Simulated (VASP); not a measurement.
Here is a VASP 6.6.1 calculation.

The input INCAR:

```
SYSTEM = La2O3
PREC = Accurate
ENCUT = 600
EDIFF = 1E-6
ISMEAR = -1
SIGMA = 0.02
LREAL = .FALSE.
LASPH = .TRUE.
NELM = 60
ALGO = Normal
ISIF = 3
LWAVE = .FALSE.
LCHARG = .FALSE.
GGA = PE
IBRION = 2
NSW = 80
EDIFFG = -0.005
```

Contents of KPOINTS:

```
regular mesh
0
G
  12 12 4
  0 0 0
```

The input POSCAR:

```
La2O3
1.0
    3.9307778800      0.0000000000      0.0000000000
   -1.9653889400      3.4041535000      0.0000000000
    0.0000000000      0.0000000000      6.1119535200
La O
2 3
Direct
    0.6666666700      0.3333333300      0.7537643200
    0.3333333300      0.6666666700      0.2462356800
    0.6666666700      0.3333333300      0.3541093500
    0.3333333300      0.6666666700      0.6458906500
    0.0000000000      0.0000000000      0.0000000000
```

Potentials or basis: VASP PAW PBE potentials, release 64 (La, O).

The run is started by

```bash
$ cat potpaw_PBE.64/La/POTCAR potpaw_PBE.64/O/POTCAR > POTCAR
$ mpirun -np 1 vasp_std > vasp.out
```

Predict the relaxed volume.

16.59 Å³/atom.

Estimate the relaxed cell.

a = 3.937 Å, b = 3.937 Å, c = 6.179 Å, α = 90.00°, β = 90.00°, γ = 120.00°.

Estimate the band gap on the k mesh.

3.86 eV (least direct gap 3.98 eV).

Final structure:
```cif
data_structure
_symmetry_space_group_name_H-M 'P 1'
_symmetry_Int_Tables_number 1
_cell_length_a 3.9367
_cell_length_b 3.9367
_cell_length_c 6.1793
_cell_angle_alpha 90.000
_cell_angle_beta 90.000
_cell_angle_gamma 120.000
_cell_volume 82.93
loop_
_atom_site_label
_atom_site_type_symbol
_atom_site_fract_x
_atom_site_fract_y
_atom_site_fract_z
_atom_site_occupancy
La1 La 0.66667 0.33333 0.75271 1
La2 La 0.33333 0.66667 0.24729 1
O1 O 0.66667 0.33333 0.35460 1
O2 O 0.33333 0.66667 0.64540 1
O3 O 0.00000 0.00000 0.00000 1
```

Caveat: spin-orbit coupling is left out, which moves the levels of the heavy elements. A k mesh can miss the band edges.

The PBE cell relaxation behind this (5 atoms in its input) took 37 min of wall time on one MPI rank of Intel Xeon 8259CL. The host was shared with other jobs.
